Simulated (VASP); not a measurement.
# BN (F-43m) in VASP: a series of runs, part 2 of 2

VASP 6.6.1. The steps go on from the part before.

### 3 Single point, r2SCAN+rVV10

This run uses another cell than the first one, of 5.86 Å³/atom.

Input file POSCAR:

```
BN
1.0
    0.0000000000      1.8029875173      1.8029875173
    1.8029875173      0.0000000000      1.8029875173
    1.8029875173      1.8029875173      0.0000000000
B N
1 1
Direct
    0.0000000000      0.0000000000      0.0000000000
    0.2500000000      0.2500000000      0.2500000000
```

Input file INCAR.step1:

```
SYSTEM = BN
PREC = Accurate
ENCUT = 660
ISMEAR = 0
SIGMA = 0.02
LREAL = .False.
LASPH = .True.
NELM = 120
NBANDS = 11
GGA = PE
ALGO = Normal
EDIFF = 1E-5
LWAVE = .True.
LCHARG = .False.
GGA_COMPAT = .False.
```

Input file INCAR.step2:

```
SYSTEM = BN
PREC = Accurate
ENCUT = 660
EDIFF = 1E-6
ISMEAR = 0
SIGMA = 0.02
LREAL = .False.
LASPH = .True.
NELM = 120
ALGO = Normal
ISIF = 2
LWAVE = .False.
LCHARG = .True.
METAGGA = R2SCAN
LMIXTAU = .True.
LUSE_VDW = .True.
IVDW_NL = 2
BPARAM = 11.95
CPARAM = 0.0093
LELF = .True.
LVHAR = .True.
NBANDS = 11
ISTART = 1
GGA_COMPAT = .False.
```

Input file KPOINTS:

```
regular mesh
0
Gamma
  12 12 12
  0 0 0
```

Potentials or basis: VASP PAW PBE potentials, release 64 (B, N).

The run is started by

```bash
$ cat potpaw_PBE.64/B/POTCAR potpaw_PBE.64/N/POTCAR > POTCAR
$ cp INCAR.step1 INCAR
$ mpirun -np 1 vasp_std > vasp.out
$ cp INCAR.step2 INCAR
$ mpirun -np 1 vasp_std > vasp.out
```

OUTCAR:

```text
SYSTEM = BN
   PREC = Accurate
   ENCUT = 660
   EDIFF = 1E-6
   ISMEAR = 0
   LREAL = .False.
   LASPH = .True.
   NELM = 120
   ISIF = 2
   METAGGA = R2SCAN
   IVDW_NL = 2
   BPARAM = 11.95
   ISTART = 1

 ion  position               nearest neighbor table
   1  0.000  0.000  0.000-   2 1.56   2 1.56   2 1.56   2 1.56
   2  0.250  0.250  0.250-   1 1.56   1 1.56   1 1.56   1 1.56

  LATTYP: Found a face centered cubic cell.
 ALAT       =     3.6059750346

  Lattice vectors:

 A1 = (   0.0000000000,   1.8029875173,   1.8029875173)
 A2 = (   1.8029875173,   0.0000000000,   1.8029875173)
 A3 = (   1.8029875173,   1.8029875173,   0.0000000000)

Analysis of symmetry for initial positions (statically):
=====================================================================
 Subroutine PRICEL returns:
 Original cell was already a primitive cell.

 Routine SETGRP: Setting up the symmetry group for a
 face centered cubic supercell.

 Subroutine GETGRP returns: Found 24 space group operations
 (whereof 24 operations were pure point group operations)
 out of a pool of 48 trial point group operations.

The static configuration has the point symmetry T_d .

Analysis of symmetry for dynamics (positions and initial velocities):
=====================================================================
 Subroutine PRICEL returns:
 Original cell was already a primitive cell.

 Routine SETGRP: Setting up the symmetry group for a
 face centered cubic supercell.

 Subroutine GETGRP returns: Found 24 space group operations
 (whereof 24 operations were pure point group operations)
 out of a pool of 48 trial point group operations.

The dynamic configuration has the point symmetry T_d .

 Subroutine INISYM returns: Found 24 space group operations
 (whereof 24 operations are pure point group operations),
 and found     1 'primitive' translations

----------------------------------------------------------------------------------------
[... 121 lines left out ...]
   IVDW_NL    =     2    kernel type
   BPARAM     =11.9500
   IVDW    =     0    specifies the selected vdW correction
   LEPSILON=     F    determine dielectric tensor
   LRPA    =     F    only Hartree local field effects (RPA)
 non-spin polarized calculation
 Gauss-broadening in eV      SIGMA  =   0.02
  energy-cutoff  :      660.00
  volume of cell :       11.72
 maximum number of plane-waves:       464
 NGX is ok and might be reduce to    24

 number of electron       8.0000000 magnetization

 Free energy of the ion-electron system (eV)
  ---------------------------------------------------
  ext. energy  EPLUGINS =         0.00000000
  ---------------------------------------------------
  free energy    TOTEN  =       -19.07527885 eV

  energy without entropy =      -19.07527885  energy(sigma->0) =      -19.07527885

 E-fermi :   7.5646     XC(G=0): -13.7196

 val. band max:        7.3378814223   @ k =   0.0000   0.0000   0.0000
 cond. band min:      12.2795272395   @ k =   0.5000   0.5000   0.0000
 fundamental gap:      4.9416458172
 Fermi energy:         7.5646401353

 k-point     1 :       0.0000    0.0000    0.0000
  band No.  band energies     occupation
      1     -14.0543      2.00000
      2       7.3379      2.00000
      3       7.3379      2.00000
      4       7.3379      2.00000
      5      16.8917      0.00000
      6      16.8917      0.00000
      7      16.8917      0.00000
      8      18.4953      0.00000
      9      33.5565      0.00000
     10      36.1576      0.00000
     11      36.1576      0.00000
[... 309 lines left out ...]
 k-point    24 :      -0.4167    0.1667    0.0000
  band No.  band energies     occupation
      1      -9.3339      2.00000
      2      -3.1151      2.00000
      3       3.0071      2.00000
      4       4.6505      2.00000
      5      17.3526      0.00000
      6      20.4275      0.00000
      7      20.4905      0.00000
      8      24.2357      0.00000
      9      29.7480      0.00000
     10      33.9729      0.00000
     11      35.7038      0.00000

 [... further k-points ...]

------------------------ aborting loop because EDIFF is reached ----------------------------------------

  FORCE on cell =-STRESS in cart. coord.  units (eV):
  Direction    XX          YY          ZZ          XY          YZ          ZX
  --------------------------------------------------------------------------------------
  -------------------------------------------------------------------------------------
  Total        0.1112271      0.1112271      0.1112271      0.0000000      0.0000000     -0.0000000
  in kB       15.2024303     15.2024303     15.2024303      0.0000000      0.0000000     -0.0000000
  external PRESSURE =      15.2024303 kB  Pullay stress =       0.0000000 kB

 VOLUME and BASIS-vectors are now :
 -----------------------------------------------------------------------------
  energy-cutoff  :      660.00
  volume of cell :       11.72
      direct lattice vectors                 reciprocal lattice vectors
     0.000000000  1.802987517  1.802987517    -0.277317505  0.277317505  0.277317505
     1.802987517  0.000000000  1.802987517     0.277317505 -0.277317505  0.277317505
     1.802987517  1.802987517  0.000000000     0.277317505  0.277317505 -0.277317505

 POSITION                                       TOTAL-FORCE (eV/Angst)
 -----------------------------------------------------------------------------------
      0.00000      0.00000      0.00000        -0.000000     -0.000000     -0.000000
      0.90149      0.90149      0.90149         0.000000      0.000000      0.000000
 -----------------------------------------------------------------------------------
    total drift:                                0.000000      0.000000      0.000000

  FREE ENERGIE OF THE ION-ELECTRON SYSTEM (eV)
  ---------------------------------------------------
  free  energy   TOTEN  =       -19.0752788451 eV

  energy  without entropy=      -19.0752788451  energy(sigma->0) =      -19.07527885
```

Run time: 91 s. Hardware: 1 thread of Intel Xeon 8481C, shared host; peak memory 0.21 GiB.

What came out:

```
Free energy            : -19.0753 eV
Pressure               : 1.5 GPa
Band gap on the k mesh : 4.94 eV (least direct gap 9.55 eV)
```

Caveat: the PAW data sets were made with another functional, which shifts forces and pressure a little. A k mesh can miss the band edges.

### 4 Single point, r2SCAN+rVV10

This run uses another cell than the first one, of 5.86 Å³/atom.

POSCAR is that of step 3.

Input file INCAR.step1:

```
PREC = Accurate
ENCUT = 660
ISMEAR = 0
SIGMA = 0.02
LREAL = F
LASPH = T
NELM = 120
NBANDS = 11
GGA = PE
ALGO = Normal
EDIFF = 1E-5
LWAVE = T
LCHARG = F
GGA_COMPAT = F
```

Input file INCAR.step2:

```
PREC = Accurate
ENCUT = 660
EDIFF = 1E-6
ISMEAR = 0
SIGMA = 0.02
LREAL = F
LASPH = T
NELM = 120
ALGO = Normal
ISIF = 2
LWAVE = F
LCHARG = F
METAGGA = R2SCAN
LMIXTAU = T
LUSE_VDW = T
IVDW_NL = 2
BPARAM = 11.95
CPARAM = 0.0093
NBANDS = 11
ISTART = 1
GGA_COMPAT = F
```

Input file KPOINTS:

```
Automatic mesh
0
Gamma
  12 12 12
```

The run is started by

```bash
$ cat potpaw_PBE.64/B/POTCAR potpaw_PBE.64/N/POTCAR > POTCAR
$ cp INCAR.step1 INCAR
$ mpirun -np 1 vasp_std > vasp.out
$ cp INCAR.step2 INCAR
$ mpirun -np 1 vasp_std > vasp.out
```

Run time: 52 s. Hardware: 1 thread of Intel Xeon 8481C, shared host; peak memory 0.21 GiB.

Results (log left out):

```
Free energy            : -19.0753 eV
Pressure               : 1.5 GPa
Band gap on the k mesh : 4.94 eV (least direct gap 9.55 eV)
```

Levels at points of the mesh, in eV from the valence-band top:
| k point | band 2 | band 3 | band 4 | band 5 | band 6 | band 7 |
| --- | --- | --- | --- | --- | --- | --- |
| (0.00, 0.00, 0.00) | 0.00 | 0.00 | 0.00 | 9.55 | 9.55 | 9.55 |
| (0.50, 0.00, 0.00) | -11.17 | -2.03 | -2.03 | 10.87 | 11.49 | 11.49 |
| (0.50, 0.50, 0.00) | -9.38 | -5.14 | -5.14 | 4.94 | 9.83 | 19.37 |

Caveat: the PAW data sets were made with another functional, which shifts forces and pressure a little. A k mesh can miss the band edges.

### 5 Relaxation of cell and atoms, r2SCAN+rVV10

Input file POSCAR:

```
BN
1.0
    0.0000000000      1.8050000000      1.8050000000
    1.8050000000      0.0000000000      1.8050000000
    1.8050000000      1.8050000000      0.0000000000
B N
1 1
Direct
    0.0000000000      0.0000000000      0.0000000000
    0.2500000000      0.2500000000      0.2500000000
```

Input file INCAR.step1:

```
  ALGO = Normal
  EDIFF = 1E-5
  EDIFFG = -0.005
  ENCUT = 660
  GGA = PE
  GGA_COMPAT = False
  IBRION = 2
  ISIF = 3
  ISMEAR = 0
  LASPH = True
  LCHARG = False
  LREAL = False
  LWAVE = True
  NELM = 120
  NELMIN = 4
  NSW = 100
  PREC = Accurate
  SIGMA = 0.02
```

Input file INCAR.step2:

```
  ALGO = Normal
  BPARAM = 11.95
  CPARAM = 0.0093
  EDIFF = 1E-7
  EDIFFG = -0.002
  ENCUT = 660
  GGA_COMPAT = False
  IBRION = 2
  ISIF = 3
  ISMEAR = 0
  ISTART = 1
  IVDW_NL = 2
  LASPH = True
  LCHARG = False
  LMIXTAU = True
  LREAL = False
  LUSE_VDW = True
  LWAVE = False
  METAGGA = R2SCAN
  NELM = 120
  NELMIN = 4
  NSW = 100
  PREC = Accurate
  SIGMA = 0.02
```

Input file KPOINTS:

```
k-points
0
Gamma
  12 12 12
```

Potentials or basis: VASP PAW PBE potentials, release 64 (B, N).

The run is started by

```bash
$ cat potpaw_PBE.64/B/POTCAR potpaw_PBE.64/N/POTCAR > POTCAR
$ cp INCAR.step1 INCAR
$ mpirun -np 1 vasp_std > vasp.out
$ cp INCAR.step2 INCAR
$ mpirun -np 1 vasp_std > vasp.out
```

OUTCAR:

```text
BPARAM = 11.95
   EDIFF = 1E-7
   EDIFFG = -0.002
   ENCUT = 660
   IBRION = 2
   ISIF = 3
   ISMEAR = 0
   ISTART = 1
   IVDW_NL = 2
   LASPH = True
   LREAL = False
   METAGGA = R2SCAN
   NELM = 120
   NELMIN = 4
   NSW = 100
   PREC = Accurate

 ion  position               nearest neighbor table
   1  0.000  0.000  0.000-   2 1.56   2 1.56   2 1.56   2 1.56
   2  0.250  0.250  0.250-   1 1.56   1 1.56   1 1.56   1 1.56

  LATTYP: Found a face centered cubic cell.
 ALAT       =     3.6100000000

  Lattice vectors:

 A1 = (   0.0000000000,   1.8050000000,   1.8050000000)
 A2 = (   1.8050000000,   0.0000000000,   1.8050000000)
 A3 = (   1.8050000000,   1.8050000000,   0.0000000000)

[... 261 lines left out ...]

 val. band max:        7.2911808405   @ k =   0.0000   0.0000   0.0000
 cond. band min:      12.2280094867   @ k =   0.5000   0.5000   0.0000
 fundamental gap:      4.9368286462
 Fermi energy:         7.4745837396

 k-point     1 :       0.0000    0.0000    0.0000
  band No.  band energies     occupation
      1     -14.0569      2.00000
      2       7.2912      2.00000
      3       7.2912      2.00000
      4       7.2912      2.00000
      5      16.8264      0.00000
      6      16.8264      0.00000
      7      16.8264      0.00000
      8      18.3833      0.00000
[... 243 lines left out ...]
 k-point    24 :      -0.4167    0.1667    0.0000
  band No.  band energies     occupation
      1      -9.3563      2.00000
      2      -3.1286      2.00000
      3       2.9735      2.00000
      4       4.6139      2.00000
      5      17.2855      0.00000
      6      20.3316      0.00000
      7      20.4145      0.00000
      8      24.1373      0.00000

 [... further k-points ...]

------------------------ aborting loop because EDIFF is reached ----------------------------------------

  FORCE on cell =-STRESS in cart. coord.  units (eV):
  Direction    XX          YY          ZZ          XY          YZ          ZX
  --------------------------------------------------------------------------------------
  -------------------------------------------------------------------------------------
  Total        0.0008903      0.0008903      0.0008903     -0.0000000     -0.0000000      0.0000000
  in kB        0.1212330      0.1212330      0.1212330     -0.0000000     -0.0000000      0.0000000
  external PRESSURE =       0.1212330 kB  Pullay stress =       0.0000000 kB
[... 17 lines left out ...]
  FREE ENERGIE OF THE ION-ELECTRON SYSTEM (eV)
  ---------------------------------------------------
  free  energy   TOTEN  =       -19.0755430245 eV

  energy  without entropy=      -19.0755430245  energy(sigma->0) =      -19.07554302

 reached required accuracy - stopping structural energy minimisation
```

OSZICAR.step1:

```text
N       E                     dE             d eps       ncg     rms          rms(c)
DAV:   1     0.173222046406E+02    0.17322E+02   -0.58225E+03  1168   0.120E+03
DAV:   2    -0.181028995533E+02   -0.35425E+02   -0.34831E+02  1560   0.232E+02
DAV:   3    -0.184280836760E+02   -0.32518E+00   -0.32518E+00  1416   0.244E+01
DAV:   4    -0.184284214217E+02   -0.33775E-03   -0.33775E-03  1584   0.725E-01
[... 16 lines left out ...]
DAV:   1    -0.174593857585E+02   -0.48286E-02   -0.83513E-02  1240   0.300E+00    0.374E-01
DAV:   2    -0.174568959208E+02    0.24898E-02   -0.11661E-02  1408   0.886E-01    0.101E-01
DAV:   3    -0.174567828982E+02    0.11302E-03   -0.29901E-04  1336   0.183E-01    0.417E-02
DAV:   4    -0.174567456163E+02    0.37282E-04   -0.51659E-05  1320   0.671E-02    0.111E-02
DAV:   5    -0.174567453906E+02    0.22570E-06   -0.17136E-06   584   0.119E-02
   3 F= -.17456745E+02 E0= -.17456745E+02  d E =-.199535E-02
```

It took 2.1 min on 1 thread of Intel Xeon 8481C, shared host; peak memory 0.21 GiB.

Results:

- Free energy: -19.0755 eV
- Relaxed volume: 5.88 Å³/atom
- Relaxed cell: a = 2.553 Å, b = 2.553 Å, c = 2.553 Å, α = 60.00°, β = 60.00°, γ = 60.00°
- Space group after relaxing (to 0.1 Å): F-43m (No. 216)
- Energy gained by relaxing: 0.0 meV/atom
- Ionic steps: 3
- Pressure after relaxing: 0.0 GPa
- Band gap on the k mesh: 4.94 eV (least direct gap 9.54 eV)

Final structure:
```
B N
1.0
     0.00000    1.80526    1.80526
     1.80526    0.00000    1.80526
     1.80526    1.80526    0.00000
B N
1 1
Direct
  0.00000 0.00000 0.00000
  0.25000 0.25000 0.25000
```

Caveat: the PAW data sets were made with another functional, which shifts forces and pressure a little. A k mesh can miss the band edges.

### 6 The runs side by side

```csv
task,cell,k mesh,smearing,gap on the mesh (eV),pressure (GPa)
single point,"a = 2.553 Å, angles 60.0°, 2 atoms",8 × 8 × 8,gaussian 0.1 eV,4.94,0.2
single point,"a = 2.550 Å, angles 60.0°, 2 atoms",12 × 12 × 12,gaussian 0.02 eV,4.94,1.5
relaxation of cell and atoms,"relaxed from a = 2.553 Å, angles 60.0°, 2 atoms",12 × 12 × 12,gaussian 0.02 eV,4.94,0.0
```

Alike in all rows: level r2SCAN+rVV10; potentials or basis VASP PAW PBE potentials, release 64 (B, N); no spin polarisation; cutoff (eV) 660.

Caveats: the PAW data sets were made with another functional, which shifts forces and pressure a little.

Absolute energies hang on the potentials; compare differences alone.
